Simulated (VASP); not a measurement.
# ZnSiP2 (I-42d) in VASP: settings compared, part 2 of 2

VASP 6.6.1.

### Step 3. Single point, r2SCAN

This run uses another cell than the first one, of 18.88 Å³/atom.

File POSCAR:

```
ZnSiP2
1.0
   -2.6867032364      2.6867032364      5.2300306318
    2.6867032364     -2.6867032364      5.2300306318
    2.6867032364      2.6867032364     -5.2300306318
Zn P Si
2 4 2
Direct
    0.7500000000      0.2500000000      0.5000000000
    0.0000000000      0.0000000000      0.0000000000
    0.1423012000      0.6250000000      0.0173012000
    0.6076988000      0.1250000000      0.9826988000
    0.8750000000      0.8576988000      0.4826988000
    0.3750000000      0.3923012000      0.5173012000
    0.2500000000      0.7500000000      0.5000000000
    0.5000000000      0.5000000000      0.0000000000
```

File INCAR.step1:

```
SYSTEM = ZnSiP2
PREC = Accurate
ENCUT = 550
ISMEAR = -1
SIGMA = 0.05
LREAL = .False.
LASPH = .True.
NELM = 120
NBANDS = 36
GGA = PE
ALGO = Normal
EDIFF = 1E-5
LWAVE = .True.
LCHARG = .False.
GGA_COMPAT = .False.
```

File INCAR.step2:

```
SYSTEM = ZnSiP2
PREC = Accurate
ENCUT = 550
EDIFF = 1E-6
ISMEAR = -1
SIGMA = 0.05
LREAL = .False.
LASPH = .True.
NELM = 120
ALGO = Normal
ISIF = 2
LWAVE = .False.
LCHARG = .False.
METAGGA = R2SCAN
LMIXTAU = .True.
NBANDS = 36
ISTART = 1
GGA_COMPAT = .False.
```

File KPOINTS:

```
regular mesh
0
Gamma
  5 5 5
  0 0 0
```

Potentials or basis: VASP PAW PBE potentials, release 64 (Zn, P, Si).

The run is started by

```bash
$ cat potpaw_PBE.64/Zn/POTCAR potpaw_PBE.64/P/POTCAR potpaw_PBE.64/Si/POTCAR > POTCAR
$ cp INCAR.step1 INCAR
$ mpirun -np 1 vasp_std > vasp.out
$ cp INCAR.step2 INCAR
$ mpirun -np 1 vasp_std > vasp.out
```

OUTCAR:

```text
SYSTEM = ZnSiP2
   PREC = Accurate
   ENCUT = 550
   EDIFF = 1E-6
   ISMEAR = -1
   LREAL = .False.
   LASPH = .True.
   NELM = 120
   ISIF = 2
   METAGGA = R2SCAN
   ISTART = 1

 ion  position               nearest neighbor table
   1  0.750  0.250  0.500-   3 2.36   5 2.36   4 2.36   6 2.36
   2  0.000  0.000  0.000-   6 2.36   4 2.36   5 2.36   3 2.36
   3  0.142  0.625  0.017-   7 2.25   8 2.25   1 2.36   2 2.36
   4  0.608  0.125  0.983-   7 2.25   8 2.25   1 2.36   2 2.36
   5  0.875  0.858  0.483-   7 2.25   8 2.25   2 2.36   1 2.36
[... 910 lines left out ...]
  Total       -0.0016215     -0.0016215     -0.0275756      0.0000000     -0.0000000      0.0000000
  in kB       -0.0172034     -0.0172034     -0.2925717      0.0000000     -0.0000000      0.0000000
  external PRESSURE =      -0.1089928 kB  Pullay stress =       0.0000000 kB

 VOLUME and BASIS-vectors are now :
 -----------------------------------------------------------------------------
  energy-cutoff  :      550.00
  volume of cell :      151.01
      direct lattice vectors                 reciprocal lattice vectors
    -2.686703236  2.686703236  5.230030632     0.000000000  0.186101685  0.095601735
     2.686703236 -2.686703236  5.230030632     0.186101685  0.000000000  0.095601735
     2.686703236  2.686703236 -5.230030632     0.186101685  0.186101685  0.000000000

 POSITION                                       TOTAL-FORCE (eV/Angst)
 -----------------------------------------------------------------------------------
     -0.00000      2.68670      2.61502         0.000000      0.000000      0.000000
      0.00000      0.00000      0.00000        -0.000000      0.000000     -0.000000
      1.34335     -1.25039      3.92252        -0.000000      0.001567     -0.000000
      1.34335      3.93709     -1.30751         0.000000     -0.001567      0.000000
      1.25039      1.34335      6.53754        -0.001567      0.000000      0.000000
      1.43632      1.34335      1.30751         0.001567      0.000000     -0.000000
      2.68670     -0.00000      2.61502         0.000000      0.000000      0.000000
      0.00000      0.00000      5.23003         0.000000      0.000000     -0.000000
 -----------------------------------------------------------------------------------
    total drift:                                0.000004      0.000004      0.000004

  FREE ENERGIE OF THE ION-ELECTRON SYSTEM (eV)
  ---------------------------------------------------
  free  energy   TOTEN  =       -74.5000168832 eV

  energy  without entropy=      -74.5000168768  energy(sigma->0) =      -74.50001688
```

OUTCAR.step1:

```text
SYSTEM = ZnSiP2
   PREC = Accurate
   ENCUT = 550
   ISMEAR = -1
   LREAL = .False.
   LASPH = .True.
[... 940 lines left out ...]
      1.43632      1.34335      1.30751        -0.021918      0.000000      0.000000
      2.68670     -0.00000      2.61502         0.000000      0.000000      0.000000
      0.00000      0.00000      5.23003         0.000000      0.000000     -0.000000
 -----------------------------------------------------------------------------------
    total drift:                                0.000002      0.000002      0.000002

  FREE ENERGIE OF THE ION-ELECTRON SYSTEM (eV)
  ---------------------------------------------------
  free  energy   TOTEN  =       -37.1792376362 eV

  energy  without entropy=      -37.1792375643  energy(sigma->0) =      -37.17923760
```

OSZICAR.step1:

```text
N       E                     dE             d eps       ncg     rms          rms(c)
DAV:   1     0.334667160694E+03    0.33467E+03   -0.23604E+04  1296   0.156E+03
DAV:   2    -0.645914992961E+00   -0.33531E+03   -0.31985E+03  1312   0.340E+02
DAV:   3    -0.372998967552E+02   -0.36654E+02   -0.35988E+02  1536   0.111E+02
DAV:   4    -0.385065085388E+02   -0.12066E+01   -0.12013E+01  1572   0.195E+01
DAV:   5    -0.385274712576E+02   -0.20963E-01   -0.20945E-01  1556   0.274E+00    0.117E+01
DAV:   6    -0.372571648470E+02    0.12703E+01   -0.32627E+00  1784   0.469E+01    0.808E+00
DAV:   7    -0.371883198102E+02    0.68845E-01   -0.24865E+00  1432   0.977E+00    0.370E+00
DAV:   8    -0.371813221823E+02    0.69976E-02   -0.59223E-02  1608   0.130E+00    0.138E+00
DAV:   9    -0.371788628278E+02    0.24594E-02   -0.18393E-02  1872   0.106E+00    0.189E-01
DAV:  10    -0.371789626311E+02   -0.99803E-04   -0.17018E-03  1656   0.415E-01    0.133E-01
DAV:  11    -0.371791916582E+02   -0.22903E-03   -0.49282E-04  1484   0.132E-01    0.502E-02
DAV:  12    -0.371792317164E+02   -0.40058E-04   -0.56996E-05  1528   0.102E-01    0.134E-02
DAV:  13    -0.371792376362E+02   -0.59199E-05   -0.18566E-05  1140   0.303E-02
   1 F= -.37179238E+02 E0= -.37179238E+02  d E =-.719045E-07
```

Wall time 17 min (1 thread of Oxide Virtual Turin-like, shared host); peak memory 0.4 GiB.

What came out:

- Free energy: -74.5000 eV
- Pressure: 0.0 GPa
- Band gap on the k mesh: 1.57 eV

Caveat: the PAW data sets were made with another functional, which shifts forces and pressure a little. A k mesh can miss the band edges.

### Step 4. Single point, PBE

This run uses another cell than the first one, of 18.88 Å³/atom.

File INCAR:

```
PREC = Accurate
ENCUT = 500
EDIFF = 1E-6
ISMEAR = 0
SIGMA = 0.01
LREAL = False
LASPH = True
NELM = 120
ALGO = Normal
ISIF = 2
LWAVE = False
LCHARG = True
GGA = PE
LELF = True
LVHAR = True
NBANDS = 36
GGA_COMPAT = False
```

File KPOINTS:

```
regular mesh
0
Gamma
  4 4 4
```

POSCAR is that of step 3.

The run is started by

```bash
$ cat potpaw_PBE.64/Zn/POTCAR potpaw_PBE.64/P/POTCAR potpaw_PBE.64/Si/POTCAR > POTCAR
$ mpirun -np 1 vasp_std > vasp.out
```

Wall time 2 min (1 thread of Oxide Virtual Turin-like, shared host); peak memory 0.31 GiB.

It converged, with:

```
Free energy            : -37.1751 eV
Pressure               : 2.2 GPa
Largest force          : 0.017 eV/Å
Band gap on the k mesh : 1.32 eV
```

Forces on the atoms (eV/Å):
```
Zn   0.000  0.000  0.000
Zn   0.000  0.000  0.000
P    0.000 -0.017  0.000
P    0.000  0.017  0.000
P    0.017  0.000  0.000
P   -0.017  0.000  0.000
Si   0.000  0.000  0.000
Si   0.000  0.000  0.000
```

Stress tensor (GPa, compression positive):
```
2.24 0.00 0.00
0.00 2.24 0.00
0.00 0.00 2.12
```

Levels at points of the mesh, in eV from the valence-band top:
```tsv
k point	band 24	band 25	band 26	band 27	band 28	band 29
(0.00, 0.00, 0.00)	-0.13	-0.13	0.00	1.32	1.90	2.65
(0.50, 0.00, 0.00)	-1.75	-1.45	-0.79	2.76	2.88	2.99
(0.50, 0.50, 0.00)	-1.04	-0.55	-0.55	2.00	2.00	3.16
(0.50, 0.50, 0.50)	-1.89	-1.12	-1.12	1.53	1.53	1.72
```

A k mesh can miss the band edges.

### Step 5. Single point, LDA

This run uses another cell than the first one, of 18.88 Å³/atom.

File INCAR:

```
SYSTEM = ZnSiP2
PREC = Accurate
ENCUT = 500
EDIFF = 1E-6
ISMEAR = 0
SIGMA = 0.01
LREAL = .False.
LASPH = .True.
NELM = 120
ALGO = Normal
ISIF = 2
LWAVE = .False.
LCHARG = .False.
GGA = CA
NBANDS = 36
GGA_COMPAT = .False.
```

File KPOINTS:

```
Automatic mesh
0
Gamma
  6 6 6
  0 0 0
```

POSCAR is that of step 4.

Potentials or basis: VASP PAW LDA potentials, release 64 (Zn, P, Si).

The run is started by

```bash
$ cat potpaw_LDA.64/Zn/POTCAR potpaw_LDA.64/P/POTCAR potpaw_LDA.64/Si/POTCAR > POTCAR
$ mpirun -np 1 vasp_std > vasp.out
```

Wall time 6 min (1 thread of Oxide Virtual Turin-like, shared host); peak memory 0.3 GiB.

It converged, with:

| Quantity | Value |
| --- | --- |
| Free energy | -42.3402 eV |
| Pressure | -2.7 GPa |
| Largest force | 0.190 eV/Å |
| Band gap on the k mesh | 1.19 eV |

Forces in eV/Å, atoms in the order of the input:
```
Zn   0.000  0.000  0.000
Zn   0.000  0.000  0.000
P    0.000 -0.190  0.000
P    0.000  0.190  0.000
P    0.190  0.000  0.000
P   -0.190  0.000  0.000
Si   0.000  0.000  0.000
Si   0.000  0.000  0.000
```

Stress tensor (GPa, compression positive):
```
-2.77  0.00  0.00
 0.00 -2.77  0.00
 0.00  0.00 -2.59
```

Levels at points of the mesh, in eV from the valence-band top:
```
           k point  band 22  band 23  band 24  band 25  band 26  band 27  band 28  band 29  band 30  band 31
(0.00, 0.00, 0.00)    -2.36    -2.36    -0.13    -0.13     0.00     1.19     1.78     2.50     3.26     3.26
(0.50, 0.00, 0.00)    -2.75    -2.19    -1.78    -1.47    -0.80     2.69     2.81     2.92     4.12     4.22
(0.50, 0.50, 0.00)    -1.83    -1.04    -1.04    -0.56    -0.56     1.89     1.89     3.07     3.07     3.84
(0.50, 0.50, 0.50)    -2.20    -1.90    -1.90    -1.13    -1.13     1.42     1.42     1.62     1.62     2.45
```

### Step 6. Overview

| level | potentials or basis | cell | k mesh | cutoff (eV) | smearing | gap on the mesh (eV) | pressure (GPa) | largest force (eV/Å) |
| --- | --- | --- | --- | --- | --- | --- | --- | --- |
| PBEsol | VASP PAW PBE potentials, release 64 (Zn, P, Si) | a = 6.591 Å, angles 130.9, 130.9, 72.0°, 8 atoms | 7 × 7 × 7 | 500 | fermi-dirac 0.05 eV | 1.31 | -5.2 | 0.02 |
| r2SCAN | VASP PAW PBE potentials, release 64 (Zn, P, Si) | a = 6.465 Å, angles 130.9, 130.9, 72.0°, 8 atoms | 5 × 5 × 5 | 550 | fermi-dirac 0.05 eV | 1.57 | 0.0 | - |
| PBE | VASP PAW PBE potentials, release 64 (Zn, P, Si) | a = 6.465 Å, angles 130.9, 130.9, 72.0°, 8 atoms | 4 × 4 × 4 | 500 | gaussian 0.01 eV | 1.32 | 2.2 | 0.02 |
| LDA | VASP PAW LDA potentials, release 64 (Zn, P, Si) | a = 6.465 Å, angles 130.9, 130.9, 72.0°, 8 atoms | 6 × 6 × 6 | 500 | gaussian 0.01 eV | 1.19 | -2.7 | 0.19 |

Alike in all rows: task single point; no spin polarisation.

Caveats: the PAW data sets were made with another functional, which shifts forces and pressure a little (at least some runs); the cell stands under tension (at least some runs).

Total energies depend on the potentials used, so only differences within one code and one set of settings carry meaning.
